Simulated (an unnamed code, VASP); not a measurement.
**Cd: VASP beside the unnamed code**

File INCAR:

```
SYSTEM = Cd
PREC = Accurate
ENCUT = 630
EDIFF = 1E-6
ISMEAR = -1
SIGMA = 0.1
LREAL = .FALSE.
LASPH = .TRUE.
NELM = 120
ALGO = Normal
ISIF = 2
LWAVE = .FALSE.
LCHARG = .FALSE.
GGA = CA
NBANDS = 27
GGA_COMPAT = .FALSE.
```

The input KPOINTS:

```
regular mesh
0
G
  21 21 9
  0 0 0
```

File POSCAR:

```
Cd
1.0
    2.9928125447      0.0000000000      0.0000000000
   -1.4964062723      2.5918516925      0.0000000000
    0.0000000000      0.0000000000      5.8554413720
Cd
2
Direct
    0.3333333333      0.6666666667      0.2500000000
    0.6666666667      0.3333333333      0.7500000000
```

Input for the unnamed code:

```yaml
crystal:
  lattice:
    - [2.9928125447, 0.0, 0.0]
    - [-1.4964062723, 2.5918516925, 0.0]
    - [0.0, 0.0, 5.855441372]
  atoms:
    - { symbol: Cd, position: [0.3333333333, 0.6666666667, 0.25] }
    - { symbol: Cd, position: [0.6666666667, 0.3333333333, 0.75] }
hamiltonian:
  xc: lda
  pseudopotentials:
    kind: paw
    paw:
      Cd: "pseudopotentials/Cd.paw"
basis:
  ecutwfc: 420
  fft_grid_basis: typed
kpoints:
  mp_grid: { grid: [21, 21, 9], shift: [0, 0, 0] }
magnetization:
  spin_polarized: false
scf:
  occupations: { method: fermi_dirac, width: 0.1 }
output:
  stress: true
```

Alike in both runs: task single point; functional LDA; k mesh 21 × 21 × 9; occupations fermi-dirac, width 0.1 eV; no spin polarisation.

|  | VASP | unnamed code |
| --- | --- | --- |
| version | VASP 6.6.1 | unnamed code |
| potentials or method | VASP PAW LDA potentials, release 64 (Cd_sv_GW) | plane waves (420 eV) with PAW, scalar-relativistic |
| plane-wave cutoff (eV) | 630 | 420 |
| valence electrons in the cell | 40 | 40 |

The unnamed code gave:

* pressure (GPa): -5.9
* traceless stress, the component that is largest in VASP (GPa): 1.27

What did VASP give for the same quantities?

Pressure (GPa): -6.0; traceless stress, the component that is largest in VASP (GPa): 1.20.

The unnamed code warns that its potentials were made for another functional, while VASP's fit it. LDA's correlation is that of Perdew and Zunger in VASP and of Perdew and Wang (1992) in the unnamed code.
